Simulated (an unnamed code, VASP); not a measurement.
**One calculation of TaN, two programs**

```
CELL_PARAMETERS angstrom
2.92399 0.00000 0.00000
-1.46199 2.53225 0.00000
0.00000 0.00000 2.87073
ATOMIC_POSITIONS crystal
Ta 0.33333 0.66667 0.50000
N 0.00000 0.00000 0.97387
```

Change from the starting cell: all N atoms moved +0.075 Å, as atom 2 towards its neighbour atom 2 (N) at 2.871 Å.

Alike in both runs: task single point; functional PBEsol; k mesh 24 × 24 × 20; occupations gaussian, width 0.15 eV; no spin polarisation.

```csv
,VASP,unnamed code
version,VASP 6.6.1,unnamed code
potentials or method,"VASP PAW PBE potentials, release 64 (Ta_pv, N)","scalar-relativistic, plane waves, PAW"
plane-wave cutoff (eV),520,420
valence electrons in the cell,16,18
```

```csv
,VASP,unnamed code,unnamed code less VASP
gap on the k mesh at the Fermi level (eV),none,none,-
pressure (GPa),2.1,1.2,-0.86
"traceless stress, the component that is largest in VASP (GPa)",0.42,0.28,-0.133
rms of the force components (eV/Å),0.650,0.645,-0.0049
```

VASP's potentials were made for PBE, not for PBEsol. Atom by atom the forces differ by 0.005 eV/Å (rms over components). A gap of «none» marks a metal or a gap that the smearing closes. With one functional, cell and mesh, what is left measures potentials, basis and numerics. VASP's potentials hold 16 valence electrons a cell and the unnamed code's 18, so a difference there can come from the potentials and not from the codes.

Neither program's run includes spin-orbit coupling.

Cost of the runs:

- unnamed code: 17 s of wall time on 1 thread of an Intel Xeon 6975P-C (Granite Rapids), started by `dft run input.yaml --threads 1 --pin off --max-ram 2560MiB --backend cpu --events-out ev --progress --plain --runs-dir out`.

Each run was timed once on a host shared with other jobs, which can slow it. A run may also have computed things that aren't shown. The unnamed code was a development build.
